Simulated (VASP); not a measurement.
# BN: vibrations by perturbation theory with PBE

The system is BN.

```
CELL_PARAMETERS angstrom
0.00000 1.81259 1.81259
1.81259 0.00000 1.81259
1.81259 1.81259 0.00000
ATOMIC_POSITIONS crystal
B 0.00000 0.00000 0.00000
N 0.25000 0.25000 0.25000
```

```
Program                : VASP 6.6.1
Task                   : vibrations by perturbation theory
Functional             : PBE
Potentials or basis    : VASP PAW PBE potentials, release 64 (B, N)
Cutoff                 : 600 eV
k mesh                 : 12 × 12 × 12
Occupations            : gaussian, width 0.01 eV
Spin                   : no spin polarisation
Dipole correction      : no
Further INCAR settings : ALGO = Normal; EDIFF = 1e-08; IBRION = 8; NSW = 1
```

```
Electronic dielectric tensor (diagonal)                 : 4.61
Born charges (mean of the diagonal)                     : B +1.91; N -1.91 e
Highest phonon frequency at Γ, LO-TO splitting left out : 1029 cm⁻¹
```

Phonon frequencies in cm⁻¹ (negative: imaginary):
```
              q point           frequencies
(0.000, 0.000, 0.000)  0 0 0 1029 1029 1029
```

Electronic dielectric tensor:
```
4.61 0.00 0.00
0.00 4.61 0.00
0.00 0.00 4.61
```

Born effective charge tensors (e):
atom 1, B
```
1.91 0.00 0.00
0.00 1.91 0.00
0.00 0.00 1.91
```
atom 2, N
```
-1.91  0.00  0.00
 0.00 -1.91  0.00
 0.00  0.00 -1.91
```

Wall time 110 s on 1 thread of Intel Xeon 8481C (shared host), peak memory 0.2 GiB.
